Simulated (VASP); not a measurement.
# Ta (Im-3m) in VASP: single point with LDA

Aim: the single point of Ta with LDA.

Program: VASP 6.6.1. These are calculated values, not measurements. Logs are shortened: lines on timing, memory, paths and dates and some standing lists are left out, and cuts for length are marked.

### Step 1. The cell of the first run

The structure is cubic, space group Im-3m (No. 229). The conventional cell has a = 3.252 Å, b = 3.252 Å, c = 3.252 Å, α = 90.00°, β = 90.00°, γ = 90.00°. Ta (site symmetry m-3m) has 14 Ta at 2.82 to 3.25 Å within 3.7 Å.

### Step 2. Single point, LDA

The input, INCAR:

```
SYSTEM = Ta
  PREC = Accurate
  ENCUT = 500
  EDIFF = 1E-6
  ISMEAR = -1
  SIGMA = 0.1
  LREAL = .FALSE.
  LASPH = .TRUE.
  NELM = 120
  ALGO = Normal
  ISIF = 2
  LWAVE = .FALSE.
  LCHARG = .TRUE.
  GGA = CA
  LELF = .TRUE.
  LVHAR = .TRUE.
  NBANDS = 12
  GGA_COMPAT = .FALSE.
```

The input, KPOINTS:

```
Automatic mesh
0
G
  9 9 9
  0 0 0
```

The input, POSCAR:

```
Ta
1.0
   -1.6262274508      1.6262274508      1.6262274508
    1.6262274508     -1.6262274508      1.6262274508
    1.6262274508      1.6262274508     -1.6262274508
Ta
1
Direct
    0.0000000000      0.0000000000      0.0000000000
```

Potentials or basis: VASP PAW LDA potentials, release 64 (Ta_pv).

Command:

```
> cat potpaw_LDA.64/Ta_pv/POTCAR > POTCAR
> mpirun -np 1 vasp_std > vasp.out
```

OUTCAR:

```text
SYSTEM = Ta
   PREC = Accurate
   ENCUT = 500
   EDIFF = 1E-6
   ISMEAR = -1
   LREAL = .FALSE.
   LASPH = .TRUE.
   NELM = 120
   ISIF = 2
   GGA = CA

 ion  position               nearest neighbor table
   1  0.000  0.000  0.000-

  LATTYP: Found a body centered cubic cell.
 ALAT       =     3.2524549016

  Lattice vectors:

 A1 = (  -1.6262274508,   1.6262274508,   1.6262274508)
 A2 = (   1.6262274508,  -1.6262274508,   1.6262274508)
 A3 = (   1.6262274508,   1.6262274508,  -1.6262274508)

Analysis of symmetry for initial positions (statically):
=====================================================================
 Subroutine PRICEL returns:
 Original cell was already a primitive cell.

 Routine SETGRP: Setting up the symmetry group for a
 body centered cubic supercell.

 Subroutine GETGRP returns: Found 48 space group operations
 (whereof 48 operations were pure point group operations)
 out of a pool of 48 trial point group operations.

The static configuration has the point symmetry O_h .

Analysis of symmetry for dynamics (positions and initial velocities):
=====================================================================
 Subroutine PRICEL returns:
 Original cell was already a primitive cell.

 Routine SETGRP: Setting up the symmetry group for a
 body centered cubic supercell.

 Subroutine GETGRP returns: Found 48 space group operations
 (whereof 48 operations were pure point group operations)
 out of a pool of 48 trial point group operations.

The dynamic configuration has the point symmetry O_h .

 Subroutine INISYM returns: Found 48 space group operations
 (whereof 48 operations are pure point group operations),
 and found     1 'primitive' translations

----------------------------------------------------------------------------------------

                                     Primitive cell

  volume of cell :      17.2030

  direct lattice vectors                    reciprocal lattice vectors
    -1.626227451  1.626227451  1.626227451     0.000000000  0.307460066  0.307460066
     1.626227451 -1.626227451  1.626227451     0.307460066  0.000000000  0.307460066
     1.626227451  1.626227451 -1.626227451     0.307460066  0.307460066  0.000000000

  length of vectors
     2.816708569  2.816708569  2.816708569     0.434814196  0.434814196  0.434814196

  position of ions in fractional coordinates (direct lattice)
     0.000000000  0.000000000  0.000000000

  ion indices of the primitive-cell ions
   primitive index   ion index
                 1           1

----------------------------------------------------------------------------------------

 KPOINTS: Automatic mesh

Automatic generation of k-mesh.
 Grid dimensions read from file:
 generate k-points for:    9    9    9

 Generating k-lattice:

  Cartesian coordinates                     Fractional coordinates (reciprocal lattice)
     0.000000000  0.034162230  0.034162230     0.111111111  0.000000000  0.000000000
     0.034162230  0.000000000  0.034162230     0.000000000  0.111111111  0.000000000
     0.034162230  0.034162230  0.000000000     0.000000000  0.000000000  0.111111111

  Length of vectors
     0.048312688  0.048312688  0.048312688

  Shift w.r.t. Gamma in fractional coordinates (k-lattice)
     0.000000000  0.000000000  0.000000000

 Subroutine IBZKPT returns following result:
 ===========================================

 Found     35 irreducible k-points:

 Following reciprocal coordinates:
            Coordinates               Weight
  0.000000  0.000000  0.000000      1.000000
  0.111111  0.000000  0.000000     12.000000
  0.222222  0.000000  0.000000     12.000000
  0.333333  0.000000  0.000000     12.000000
  0.444444  0.000000  0.000000     12.000000
  0.111111  0.111111  0.000000     24.000000
[... 16 lines left out ...]
 -0.333333  0.444444  0.111111     48.000000
 -0.444444 -0.444444  0.111111     24.000000
 [... further k-points ...]
   k-points           NKPTS =     35   k-points in BZ     NKDIM =     35   number of bands    NBANDS=     12
   number of dos      NEDOS =    301   number of ions     NIONS =      1
   total plane-waves  NPLWV =  13824
   dimension x,y,z NGX =    24 NGY =   24 NGZ =   24
   dimension x,y,z NGXF=    48 NGYF=   48 NGZF=   48
   ions per type =               1
   NGX,Y,Z   is equivalent  to a cutoff of  14.17, 14.17, 14.17 a.u.
   NGXF,Y,Z  is equivalent  to a cutoff of  28.33, 28.33, 28.33 a.u.
 SYSTEM =  Ta
   PREC   = accura    normal or accurate (medium, high low for compatibility)
   ISTART =      0    job   : 0-new  1-cont  2-samecut
   ICHARG =      2    charge: 1-file 2-atom 10-const
   ISPIN  =      1    spin polarized calculation?
   LNONCOLLINEAR =      F non collinear calculations
   LSORBIT =      F    spin-orbit coupling
   LASPH  =      T    aspherical Exc in radial PAW
   ENCUT  =  500.0 eV  36.75 Ry    6.06 a.u.   5.14  5.14  5.14*2*pi/ulx,y,z
   NELM   =    120;   NELMIN=  2; NELMDL= -5     # of ELM steps
   EDIFF  = 0.1E-05   stopping-criterion for ELM
   LREAL  =      F    real-space projection
   EDIFFG = 0.1E-04   stopping-criterion for IOM
   NSW    =      0    number of steps for IOM
   IBRION =     -1    ionic relax: 0-MD 1-quasi-New 2-CG
   NFREE  =      0    steps in history (QN), initial steepest desc. (CG)
   ISIF   =      2    stress and relaxation
   ISYM   =      2    0-nonsym 1-usesym 2-fastsym
   POTIM  = 0.5000    time-step for ionic-motion
   TEBEG  =    0.0;   TEEND  =   0.0 temperature during run
   PSTRESS=    0.0 pullay stress
   NELECT =      11.0000    total number of electrons
   NUPDOWN=      -1.0000    fix difference up-down
   EMIN   =  10.00;   EMAX   =-10.00  energy-range for DOS
   EFERMI =   0.00;   METHOD = LEGACY
   ISMEAR =    -1;   SIGMA  =   0.10  broadening in eV -4-tet -1-fermi 0-gaus
   EFERMI_NEDOS =   21; number of points for ismear=-14 and -15
   IALGO  =     38    algorithm
   IMIX   =      4    mixing-type and parameters
     AMIX     =   0.40;   BMIX     =  1.00
     AMIX_MAG =   1.60;   BMIX_MAG =  1.00
  volume/ion in A,a.u.               =      17.20       116.09
  Fermi-wavevector in a.u.,A,eV,Ry     =   1.410385  2.665242 27.064528  1.989187
  Thomas-Fermi vector in A             =   2.532344
   LORBIT       =      0    0 simple, 1 ext, 2 COOP (PROOUT), +10 PAW based schemes
   GGA     = CA    functional components
   LHFCALC =     F    Hartree Fock is set to
   AEXX    =    0.0000 exact exchange contribution
   IVDW    =     0    specifies the selected vdW correction
   LEPSILON=     F    determine dielectric tensor
   LRPA    =     F    only Hartree local field effects (RPA)
 non-spin polarized calculation
  energy-cutoff  :      500.00
  volume of cell :       17.20
 maximum number of plane-waves:       447
 NGX is ok and might be reduce to    24

 number of electron      10.9999999 magnetization

 Free energy of the ion-electron system (eV)
  ---------------------------------------------------
  ext. energy  EPLUGINS =         0.00000000
  ---------------------------------------------------
  free energy    TOTEN  =       -12.83920810 eV

  energy without entropy =      -12.79385040  energy(sigma->0) =      -12.81652925

 E-fermi :   5.8524     XC(G=0): -13.0288

 val. band max:        5.8169471007   @ k =  -0.2222   0.2222   0.1111
 cond. band min:       5.8889139910   @ k =   0.3333   0.0000   0.0000
 fundamental gap:      0.0719668903
 Fermi energy:         5.8523706948

 k-point     1 :       0.0000    0.0000    0.0000
  band No.  band energies     occupation
      1     -26.9175      2.00000
      2     -26.9175      2.00000
      3     -26.9175      2.00000
      4      -2.2273      2.00000
      5       6.4614      0.00452
      6       6.4614      0.00452
      7       6.4614      0.00452
      8       9.8844      0.00000
      9       9.8844      0.00000
     10      19.6539      0.00000
     11      21.0739      0.00000
     12      21.0739      0.00000

 k-point     2 :       0.1111    0.0000    0.0000
  band No.  band energies     occupation
      1     -27.0952      2.00000
      2     -26.9716      2.00000
      3     -26.9187      2.00000
      4      -1.6535      2.00000
      5       6.1016      0.15284
      6       6.3271      0.01720
      7       7.0341      0.00001
      8       9.3915      0.00000
      9       9.8919      0.00000
     10      19.6537      0.00000
     11      21.5545      0.00000
     12      22.0689      0.00000

 k-point     3 :       0.2222    0.0000    0.0000
  band No.  band energies     occupation
      1     -27.5252      2.00000
      2     -27.1061      2.00000
      3     -26.9218      2.00000
      4      -0.2270      2.00000
      5       5.3108      1.99115
      6       5.7750      1.36874
      7       8.6783      0.00000
      8       9.1909      0.00000
      9      10.0156      0.00000
     10      19.6525      0.00000
     11      21.7296      0.00000
     12      23.7606      0.00000
[... 286 lines left out ...]
 k-point    23 :      -0.3333    0.4444    0.1111
  band No.  band energies     occupation
      1     -28.0634      2.00000
      2     -27.5071      2.00000
      3     -27.1422      2.00000
      4       2.4692      2.00000
      5       4.4297      2.00000
      6       5.5985      1.85367
      7       8.4684      0.00000
      8      10.9648      0.00000
      9      13.2670      0.00000
     10      18.8846      0.00000
     11      19.6746      0.00000
     12      22.5213      0.00000

 k-point    24 :      -0.4444   -0.4444    0.1111
  band No.  band energies     occupation
      1     -28.1648      2.00000
      2     -27.5783      2.00000
      3     -27.1413      2.00000
      4       2.4590      2.00000
      5       4.9298      1.99980
      6       5.1988      1.99710
      7       8.4666      0.00000
      8      12.0252      0.00000
      9      15.1709      0.00000
     10      17.1381      0.00000
     11      19.6634      0.00000
     12      21.0660      0.00000

 [... further k-points ...]
[... 5 lines left out ...]
  --------------------------------------------------------------------------------------
  -------------------------------------------------------------------------------------
  Total        0.0879819      0.0879819      0.0879819     -0.0000000     -0.0000000      0.0000000
  in kB        8.1940791      8.1940791      8.1940791     -0.0000000     -0.0000000      0.0000000
  external PRESSURE =       8.1940791 kB  Pullay stress =       0.0000000 kB

 VOLUME and BASIS-vectors are now :
 -----------------------------------------------------------------------------
  energy-cutoff  :      500.00
  volume of cell :       17.20
      direct lattice vectors                 reciprocal lattice vectors
    -1.626227451  1.626227451  1.626227451     0.000000000  0.307460066  0.307460066
     1.626227451 -1.626227451  1.626227451     0.307460066  0.000000000  0.307460066
     1.626227451  1.626227451 -1.626227451     0.307460066  0.307460066  0.000000000

 POSITION                                       TOTAL-FORCE (eV/Angst)
 -----------------------------------------------------------------------------------
      0.00000      0.00000      0.00000        -0.000000      0.000000      0.000000
 -----------------------------------------------------------------------------------
    total drift:                                0.000000      0.000000     -0.000000

  FREE ENERGIE OF THE ION-ELECTRON SYSTEM (eV)
  ---------------------------------------------------
  free  energy   TOTEN  =       -12.8392081016 eV

  energy  without entropy=      -12.7938504028  energy(sigma->0) =      -12.81652925
```

Wall time 3.5 s (1 thread of Intel Xeon 8481C, shared host); peak memory 0.13 GiB.

What came out:

```yaml
Free_energy: -12.8392 eV
Pressure: 0.8 GPa
Band_gap_on_the_k_mesh: zero (an odd number of electrons rules out a gap without spin polarisation)
```

Caveat: spin-orbit coupling is left out, which moves the levels of the heavy elements.

The gap in the log of VASP goes by the Fermi energy; the results here count the filled bands.